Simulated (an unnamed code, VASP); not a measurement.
# MgO2 in VASP and in the unnamed code

```xyz
6
Lattice="-2.2157 2.2157 2.7308 2.2157 -2.2157 2.7308 2.2157 2.2157 -2.7308" Properties=species:S:1:pos:R:3 pbc="T T T"
Mg    0.0000    0.0000    1.3654
Mg    0.0000    0.0000    4.0962
O     2.7456    0.5298    0.0000
O     1.6859    0.5298    2.7308
O    -0.5298    1.6859    2.7308
O     0.5298    1.6859    0.0000
```

Alike in both runs: task relaxation of cell and atoms; functional PBE; k mesh 8 × 8 × 8; occupations gaussian, width 0.02 eV; no spin polarisation.

|  | VASP | unnamed code |
| --- | --- | --- |
| version | VASP 6.6.1 | unnamed code |
| potentials or method | VASP PAW PBE potentials, release 64 (Mg_sv, O), cutoff 750 eV | scalar-relativistic, plane waves, PAW |
| valence electrons in the cell | 44 | 44 |

|  | VASP | unnamed code | unnamed code less VASP |
| --- | --- | --- | --- |
| gap on the k mesh at the Fermi level, each at its own relaxed structure (eV) | 2.66 | 2.72 | +0.060 |
| relaxed volume (Å³/atom) | 8.91 | 8.94 | +0.029 |
| relaxed length of the cell vector where the two differ most (Å) | 4.152 | 4.157 | +0.0047 |

Cost of the runs:

- unnamed code: 37 s of wall time on 1 thread of an AMD EPYC 7R43 (Zen 3), started by `dft run input.yaml --threads 1 --pin off --max-ram 2560MiB --backend cpu --events-out ev --progress --plain --runs-dir out`.

Each run was timed once on a host shared with other jobs, which can slow it. The unnamed code's time covers its whole relaxation, of 6 steps. The unnamed code was a development build. These times show the scale of the cost.
